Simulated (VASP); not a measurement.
SnAs2Se: single point with PBE

SnAs2Se:

```
CELL_PARAMETERS angstrom
6.18405 0.40461 0.16651
-1.55305 6.25223 0.65114
-0.24065 -2.71031 5.45855
ATOMIC_POSITIONS crystal
Sn 0.33128 0.60382 0.93426
Sn 0.88549 0.13496 0.86403
As 0.72693 0.61375 0.43297
As 0.69156 0.20171 0.27647
As 0.33759 0.64937 0.41544
As 0.32164 0.05517 0.05339
Se 0.41698 0.05277 0.65450
Se 0.78854 0.68845 0.86894
```

* Program: VASP 6.6.1
* Task: single point
* Functional: PBE
* Potentials or basis: VASP PAW PBE potentials, release 64 (Sn_d, As, Se)
* Cutoff: 520 eV
* k mesh: 4 × 4 × 4
* Occupations: gaussian, width 0.1 eV
* Spin: no spin polarisation

```
Pressure               : 0.1 GPa
Largest force          : 0.074 eV/Å
Band gap on the k mesh : 0.15 eV (least direct gap 0.51 eV)
```

Forces on the atoms (eV/Å):
```
Sn  -0.007 -0.006 -0.003
Sn   0.007  0.006 -0.003
As   0.041  0.054 -0.030
As   0.033 -0.024  0.041
As  -0.028 -0.024 -0.012
As  -0.056 -0.025 -0.023
Se   0.003  0.028 -0.001
Se   0.006 -0.009  0.031
```

Levels at points of the mesh, in eV from the valence-band top:
```
           k point  band 27  band 28  band 29  band 30  band 31  band 32  band 33  band 34
(0.00, 0.00, 0.00)    -1.83    -1.72    -0.98    -0.67     1.38     1.98     2.16     2.46
(0.50, 0.00, 0.00)    -1.57    -1.36    -0.74    -0.46     0.61     1.71     2.03     2.20
(0.00, 0.50, 0.00)    -2.00    -1.22    -0.79    -0.55     0.57     1.51     1.62     2.49
(0.50, 0.50, 0.00)    -1.74    -1.23    -0.48    -0.31     0.78     0.89     1.47     1.92
(0.00, 0.00, 0.50)    -1.57    -1.17    -1.06    -0.21     1.15     1.52     1.96     2.48
(0.50, 0.00, 0.50)    -1.66    -1.03    -0.93     0.00     0.67     1.06     1.51     1.71
(0.00, 0.50, 0.50)    -1.44    -1.13    -1.00    -0.33     0.63     1.09     1.64     1.85
(0.50, 0.50, 0.50)    -1.49    -0.99    -0.76    -0.37     0.15     0.81     0.95     1.41
```

Wall time 8 min on 1 thread of Intel Xeon 8259CL (shared host), peak memory 0.51 GiB.

Caveat: semilocal functionals underestimate gaps, and a narrow one can read as zero; spin-orbit coupling is left out, which moves the levels of the heavy elements. A k mesh can miss the band edges.
